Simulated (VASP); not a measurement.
# AlAs2 (P6/mmm) in VASP: a series of runs

AlAs2 is run at these levels: PBE; tasks: relaxation of cell and atoms, single point.

All numbers are computed with VASP 6.6.1; they aren't measurements. Logs are shortened: lines on timing, memory, paths and dates and some standing lists are left out, and cuts for length are marked.

## Step 1: The cell of the first run

Symmetry: P6/mmm, No. 191, hexagonal system. The conventional cell has a = 4.316 Å, b = 4.316 Å, c = 3.407 Å, α = 90.00°, β = 90.00°, γ = 120.00°. Al (site symmetry 6/mmm) has 12 As at 3.02 Å and 2 Al at 3.41 Å within 4.0 Å. As (site symmetry -6m2) has 5 As at 2.49 to 3.41 Å and 6 Al at 3.02 Å within 3.5 Å.

## Step 2: Relaxation of cell and atoms, PBE

The input, INCAR:

```
SYSTEM = AlAs2
ALGO     = Normal         ! electronic algorithm
EDIFF    = 1E-7           ! SCF threshold, eV
EDIFFG   = -0.04          ! ionic threshold
ENCUT    = 500            ! plane-wave cutoff, eV
GGA      = PE             ! functional
GGA_COMPAT= .FALSE.      
IBRION   = 2              ! ionic algorithm
ISIF     = 3              ! what is computed and relaxed
ISMEAR   = 0              ! smearing method
LASPH    = .TRUE.         ! aspherical terms in the spheres
LCHARG   = .FALSE.        ! write CHGCAR
LREAL    = .FALSE.        ! projectors in reciprocal space
LWAVE    = .FALSE.        ! write WAVECAR
NELM     = 120            ! most SCF steps
NELMIN   = 4            
NSW      = 90             ! ionic steps
PREC     = Accurate       ! precision mode
SIGMA    = 0.1            ! smearing width, eV
```

The input, KPOINTS:

```
k-points
0
G
  6 6 6
  0 0 0
```

The input, POSCAR:

```
AlAs2
1.0
    4.3160122986      0.0000000000      0.0000000000
   -2.1580061493      3.7377762937      0.0000000000
    0.0000000000      0.0000000000      3.4073784730
Al As
1 2
Direct
    0.0000000000      0.0000000000      0.0000000000
    0.3333333333      0.6666666667      0.5000000000
    0.6666666667      0.3333333333      0.5000000000
```

Potentials or basis: VASP PAW PBE potentials, release 64 (Al, As).

Command:

```sh
$ cat potpaw_PBE.64/Al/POTCAR potpaw_PBE.64/As/POTCAR > POTCAR
$ mpirun -np 1 vasp_std > vasp.out
```

OUTCAR:

```text
SYSTEM = AlAs2
   EDIFF = 1E-7
   EDIFFG = -0.04
   ENCUT = 500
   GGA = PE
   IBRION = 2
   ISIF = 3
   ISMEAR = 0
   LASPH = .TRUE.
   LREAL = .FALSE.
   NELM = 120
   NELMIN = 4
   NSW = 90
   PREC = Accurate

 ion  position               nearest neighbor table
   1  0.000  0.000  0.000-   2 3.02   3 3.02   2 3.02   3 3.02   3 3.02   3 3.02   2 3.02   2 3.02
                             3 3.02   3 3.02   2 3.02   2 3.02
   2  0.333  0.667  0.500-   3 2.49   3 2.49   3 2.49   1 3.02   1 3.02   1 3.02   1 3.02   1 3.02
                             1 3.02
   3  0.667  0.333  0.500-   2 2.49   2 2.49   2 2.49   1 3.02   1 3.02   1 3.02   1 3.02   1 3.02
                             1 3.02

  LATTYP: Found a hexagonal cell.
 ALAT       =     4.3160122986
 C/A-ratio  =     0.7894737636

  Lattice vectors:

 A1 = (   4.3160122986,   0.0000000000,   0.0000000000)
 A2 = (  -2.1580061493,   3.7377762937,   0.0000000000)
 A3 = (   0.0000000000,   0.0000000000,   3.4073784730)

Analysis of symmetry for initial positions (statically):
=====================================================================
 Subroutine PRICEL returns:
 Original cell was already a primitive cell.

 Routine SETGRP: Setting up the symmetry group for a
 hexagonal supercell.

 Subroutine GETGRP returns: Found 24 space group operations
 (whereof 24 operations were pure point group operations)
 out of a pool of 24 trial point group operations.

The static configuration has the point symmetry D_6h.

Analysis of symmetry for dynamics (positions and initial velocities):
=====================================================================
 Subroutine PRICEL returns:
 Original cell was already a primitive cell.

 Routine SETGRP: Setting up the symmetry group for a
 hexagonal supercell.

 Subroutine GETGRP returns: Found 24 space group operations
 (whereof 24 operations were pure point group operations)
 out of a pool of 24 trial point group operations.

The dynamic configuration has the point symmetry D_6h.

 Subroutine INISYM returns: Found 24 space group operations
 (whereof 24 operations are pure point group operations),
 and found     1 'primitive' translations

----------------------------------------------------------------------------------------

                                     Primitive cell

  volume of cell :      54.9688

  direct lattice vectors                    reciprocal lattice vectors
     4.316012299  0.000000000  0.000000000     0.231695355  0.133769375  0.000000000
    -2.158006149  3.737776294  0.000000000     0.000000000  0.267538751  0.000000000
     0.000000000  0.000000000  3.407378473     0.000000000  0.000000000  0.293480753

  length of vectors
     4.316012299  4.316012299  3.407378473     0.267538751  0.267538751  0.293480753

  position of ions in fractional coordinates (direct lattice)
     0.000000000  0.000000000  0.000000000
     0.333333333  0.666666667  0.500000000
     0.666666667  0.333333333  0.500000000

  ion indices of the primitive-cell ions
   primitive index   ion index
                 1           1
                 2           2
                 3           3

----------------------------------------------------------------------------------------

 KPOINTS: k-points

Automatic generation of k-mesh.
 Grid dimensions read from file:
 generate k-points for:    6    6    6

 Generating k-lattice:

  Cartesian coordinates                     Fractional coordinates (reciprocal lattice)
     0.038615892  0.022294896  0.000000000     0.166666667 -0.000000000  0.000000000
     0.000000000  0.044589792  0.000000000     0.000000000  0.166666667  0.000000000
     0.000000000  0.000000000  0.048913459     0.000000000  0.000000000  0.166666667

  Length of vectors
     0.044589792  0.044589792  0.048913459

  Shift w.r.t. Gamma in fractional coordinates (k-lattice)
     0.000000000  0.000000000  0.000000000

 Subroutine IBZKPT returns following result:
 ===========================================

 Found     28 irreducible k-points:

 Following reciprocal coordinates:
            Coordinates               Weight
  0.000000  0.000000  0.000000      1.000000
  0.166667  0.000000  0.000000      6.000000
  0.333333  0.000000  0.000000      6.000000
  0.500000  0.000000  0.000000      3.000000
  0.166667  0.166667  0.000000      6.000000
  0.333333  0.166667  0.000000     12.000000
[... 16 lines left out ...]
  0.166667  0.000000  0.500000      6.000000
  0.333333  0.000000  0.500000      6.000000
 [... further k-points ...]
   k-points           NKPTS =     28   k-points in BZ     NKDIM =     28   number of bands    NBANDS=     10
   number of dos      NEDOS =    301   number of ions     NIONS =      3
   total plane-waves  NPLWV =  28672
   dimension x,y,z NGX =    32 NGY =   32 NGZ =   28
   dimension x,y,z NGXF=    64 NGYF=   64 NGZF=   56
   ions per type =               1   2
   NGX,Y,Z   is equivalent  to a cutoff of  12.33, 12.33, 13.66 a.u.
   NGXF,Y,Z  is equivalent  to a cutoff of  24.65, 24.65, 27.32 a.u.
 SYSTEM =  AlAs2
   PREC   = accura    normal or accurate (medium, high low for compatibility)
   ISTART =      0    job   : 0-new  1-cont  2-samecut
   ICHARG =      2    charge: 1-file 2-atom 10-const
   ISPIN  =      1    spin polarized calculation?
   LNONCOLLINEAR =      F non collinear calculations
   LSORBIT =      F    spin-orbit coupling
   LASPH  =      T    aspherical Exc in radial PAW
   ENCUT  =  500.0 eV  36.75 Ry    6.06 a.u.   7.87  7.87  6.21*2*pi/ulx,y,z
   NELM   =    120;   NELMIN=  4; NELMDL= -5     # of ELM steps
   EDIFF  = 0.1E-06   stopping-criterion for ELM
   LREAL  =      F    real-space projection
   EDIFFG = -.4E-01   stopping-criterion for IOM
   NSW    =     90    number of steps for IOM
   IBRION =      2    ionic relax: 0-MD 1-quasi-New 2-CG
   NFREE  =      1    steps in history (QN), initial steepest desc. (CG)
   ISIF   =      3    stress and relaxation
   ISYM   =      2    0-nonsym 1-usesym 2-fastsym
   POTIM  = 0.5000    time-step for ionic-motion
   TEBEG  =    0.0;   TEEND  =   0.0 temperature during run
   PSTRESS=    0.0 pullay stress
   NELECT =      13.0000    total number of electrons
   NUPDOWN=      -1.0000    fix difference up-down
   EMIN   =  10.00;   EMAX   =-10.00  energy-range for DOS
   EFERMI =   0.00;   METHOD = LEGACY
   ISMEAR =     0;   SIGMA  =   0.10  broadening in eV -4-tet -1-fermi 0-gaus
   EFERMI_NEDOS =   21; number of points for ismear=-14 and -15
   IALGO  =     38    algorithm
   IMIX   =      4    mixing-type and parameters
     AMIX     =   0.40;   BMIX     =  1.00
     AMIX_MAG =   1.60;   BMIX_MAG =  1.00
  volume/ion in A,a.u.               =      18.32       123.65
  Fermi-wavevector in a.u.,A,eV,Ry     =   1.012396  1.913151 13.945237  1.024946
  Thomas-Fermi vector in A             =   2.145503
   LORBIT       =      0    0 simple, 1 ext, 2 COOP (PROOUT), +10 PAW based schemes
   GGA     = PE    functional components
   LHFCALC =     F    Hartree Fock is set to
   AEXX    =    0.0000 exact exchange contribution
   IVDW    =     0    specifies the selected vdW correction
   LEPSILON=     F    determine dielectric tensor
   LRPA    =     F    only Hartree local field effects (RPA)
 conjugate gradient relaxation of ions
 non-spin polarized calculation
 Gauss-broadening in eV      SIGMA  =   0.10
  energy-cutoff  :      500.00
  volume of cell :       54.97
 maximum number of plane-waves:      1422
 NGX is ok and might be reduce to    32
   NGX = 15   NGY = 15   NGZ = 13

--------------------------------------- Ionic step        1  -------------------------------------------

 number of electron      13.0000001 magnetization

 Free energy of the ion-electron system (eV)
  ---------------------------------------------------
  ext. energy  EPLUGINS =         0.00000000
  ---------------------------------------------------
  free energy    TOTEN  =       -11.73316742 eV

  energy without entropy =      -11.72336515  energy(sigma->0) =      -11.72826628

------------------------ aborting loop because EDIFF is reached ----------------------------------------

  FORCE on cell =-STRESS in cart. coord.  units (eV):
  Direction    XX          YY          ZZ          XY          YZ          ZX
  --------------------------------------------------------------------------------------
  -------------------------------------------------------------------------------------
  Total        4.0292052      4.0292052      1.1555253      0.0000000      0.0000000     -0.0000000
  in kB      117.4393420    117.4393420     33.6801235      0.0000000      0.0000000     -0.0000000
  external PRESSURE =      89.5196025 kB  Pullay stress =       0.0000000 kB
[... 22 lines left out ...]
  energy  without entropy=      -11.7233651500  energy(sigma->0) =      -11.72826628

--------------------------------------- Ionic step        2  -------------------------------------------

 number of electron      13.0000001 magnetization

 E-fermi :   5.3875     XC(G=0):  -9.9131

 val. band max:        5.3429140452   @ k =   0.0000   0.0000   0.5000
 cond. band min:       5.3949394218   @ k =   0.3333   0.1667   0.1667
 fundamental gap:      0.0520253766
 Fermi energy:         5.3875183801

 k-point     1 :       0.0000    0.0000    0.0000
  band No.  band energies     occupation
      1      -8.3342      2.00000
      2      -2.2280      2.00000
      3       1.4991      2.00000
      4       1.4991      2.00000
      5       2.8044      2.00000
      6       3.8536      2.00000
      7       3.8536      2.00000
      8       4.3329      2.00000
      9       9.0048      0.00000
     10       9.1221      0.00000
[... 366 lines left out ...]
  FREE ENERGIE OF THE ION-ELECTRON SYSTEM (eV)
  ---------------------------------------------------
  free  energy   TOTEN  =       -11.9358305852 eV

  energy  without entropy=      -11.9244402642  energy(sigma->0) =      -11.93013542

[... ionic steps 4 to 13 ...]

--------------------------------------- Ionic step       14  -------------------------------------------

 number of electron      12.9999999 magnetization

------------------------ aborting loop because EDIFF is reached ----------------------------------------

  FORCE on cell =-STRESS in cart. coord.  units (eV):
  Direction    XX          YY          ZZ          XY          YZ          ZX
  --------------------------------------------------------------------------------------
  -------------------------------------------------------------------------------------
  Total       -0.1151949     -0.1151949      0.1468766      0.0000000     -0.0000000     -0.0000000
  in kB       -3.1786984     -3.1786984      4.0529264      0.0000000     -0.0000000     -0.0000000
  external PRESSURE =      -0.7681568 kB  Pullay stress =       0.0000000 kB
[... 59 lines left out ...]
  energy  without entropy=      -12.2321062131  energy(sigma->0) =      -12.23415147

--------------------------------------- Ionic step       16  -------------------------------------------

 number of electron      12.9999999 magnetization

 Free energy of the ion-electron system (eV)
  ---------------------------------------------------
  ext. energy  EPLUGINS =         0.00000000
  ---------------------------------------------------
  free energy    TOTEN  =       -12.23647608 eV

  energy without entropy =      -12.23232075  energy(sigma->0) =      -12.23439842

 E-fermi :   6.3867     XC(G=0): -10.3156

 val. band max:        6.3325180383   @ k =   0.0000   0.0000   0.3333
 cond. band min:       6.5190012192   @ k =   0.0000   0.0000   0.5000
 fundamental gap:      0.1864831808
 Fermi energy:         6.3866597164

 k-point     1 :       0.0000    0.0000    0.0000
  band No.  band energies     occupation
      1      -7.8143      2.00000
      2      -2.4006      2.00000
      3       1.9029      2.00000
      4       1.9029      2.00000
      5       2.9969      2.00000
      6       3.8019      2.00000
      7       3.8019      2.00000
      8       7.9347      0.00000
      9      11.8797      0.00000
     10      12.0709      0.00000
[... 329 lines left out ...]
  FREE ENERGIE OF THE ION-ELECTRON SYSTEM (eV)
  ---------------------------------------------------
  free  energy   TOTEN  =       -12.2364760784 eV

  energy  without entropy=      -12.2323207547  energy(sigma->0) =      -12.23439842

 reached required accuracy - stopping structural energy minimisation
```

Wall time 3 min (1 thread of Intel Xeon 8481C, shared host); peak memory 0.18 GiB.

Results:

- Free energy: -12.2365 eV
- Relaxed volume: 19.34 Å³/atom
- Relaxed cell: a = 4.726 Å, b = 4.726 Å, c = 3.000 Å, α = 90.00°, β = 90.00°, γ = 120.00°
- Space group after relaxing (to 0.1 Å): P6/mmm (No. 191)
- Energy gained by relaxing: 167.8 meV/atom
- Ionic steps: 16
- Pressure after relaxing: 0.0 GPa
- Band gap on the k mesh: zero (an odd number of electrons rules out a gap without spin polarisation)

The path:
```tsv
step	energy change (eV)	largest force (eV/Å)	pressure (GPa)	volume (Å³)
1	0.0000	0.0000	8.95	54.97
2	-0.1944	0.0000	-2.51	63.48
3	-0.2027	0.0000	-0.76	61.74
4	-0.2029	0.0000	-1.07	62.02
5	-0.2485	0.0000	-1.48	61.62
6	-0.4632	0.0000	-1.84	60.13
7	-0.5676	0.0000	3.81	55.75
8	-0.4784	0.0000	-1.18	58.86
9	-0.4854	0.0000	-1.29	59.10
10	-0.4936	0.0000	-1.70	59.63
11	-0.4955	0.0000	-1.60	59.45
12	-0.4954	0.0000	-1.64	59.52
13	-0.4925	0.0000	1.99	56.42
14	-0.5030	0.0000	-0.08	58.06
15	-0.5030	0.0000	0.06	57.98
16	-0.5033	0.0000	-0.01	58.02
```

Final structure:
```
CELL_PARAMETERS angstrom
4.72590 0.00000 0.00000
-2.36295 4.09275 0.00000
0.00000 0.00000 2.99982
ATOMIC_POSITIONS crystal
Al 0.00000 0.00000 0.00000
As 0.33333 0.66667 0.50000
As 0.66667 0.33333 0.50000
```

Caveat: an odd number of electrons without spin polarisation forces a metal; a magnetic or distorted state may lie lower.

## Step 3: Single point, PBE

This run uses another cell than the first one, of 19.32 Å³/atom.

The input, INCAR:

```
SYSTEM = AlAs2
ALGO = Normal ; EDIFF = 1E-6
ENCUT = 500 ; GGA = PE
GGA_COMPAT = .False. ; ISIF = 2
ISMEAR = 0 ; LASPH = .True.
LCHARG = .True. ; LELF = .True.
LREAL = .False. ; LVHAR = .True.
LWAVE = .False. ; NBANDS = 14
NELM = 120 ; PREC = Accurate
SIGMA = 0.1
```

The input, KPOINTS:

```
k-points
0
Gamma
  6 6 6
  0 0 0
```

The input, POSCAR:

```
AlAs2
1.0
    4.7256862969      0.0000000000      0.0000000000
   -2.3628431485      4.0925643835      0.0000000000
    0.0000000000      0.0000000000      2.9967873442
Al As
1 2
Direct
    0.0000000000      0.0000000000      0.0000000000
    0.3333333333      0.6666666667      0.5000000000
    0.6666666667      0.3333333333      0.5000000000
```

Potentials or basis: VASP PAW PBE potentials, release 64 (Al, As).

Command:

```sh
$ cat potpaw_PBE.64/Al/POTCAR potpaw_PBE.64/As/POTCAR > POTCAR
$ mpirun -np 1 vasp_std > vasp.out
```

Run time: 21 s. Hardware: 1 thread of Intel Xeon 8481C, shared host; peak memory 0.18 GiB.

It converged, with:

```yaml
Free_energy: -12.2370 eV
Pressure: 0.1 GPa
Band_gap_on_the_k_mesh: zero (an odd number of electrons rules out a gap without spin polarisation)
```

Stress tensor (GPa, compression positive):
```
0.00 0.00 0.00
0.00 0.00 0.00
0.00 0.00 0.19
```

Levels at points of the mesh, in eV from the Fermi level:
```
           k point  band 4  band 5  band 6  band 7  band 8  band 9  band 10  band 11
(0.00, 0.00, 0.00)   -4.49   -3.39   -2.59   -2.59    1.57    5.51     5.70     8.61
(0.50, 0.00, 0.00)   -5.87    0.95    1.13    2.02    2.73    3.74     3.81     4.82
(0.00, 0.00, 0.50)   -2.65   -2.65   -1.64    0.13    0.33    0.33     1.64     2.51
(0.50, 0.00, 0.50)   -4.53   -3.72   -3.37   -1.19    1.06    3.09     3.21     4.07
```

Caveat: an odd number of electrons without spin polarisation forces a metal; a magnetic or distorted state may lie lower.

The gap in the log of VASP goes by the Fermi energy; the results here count the filled bands.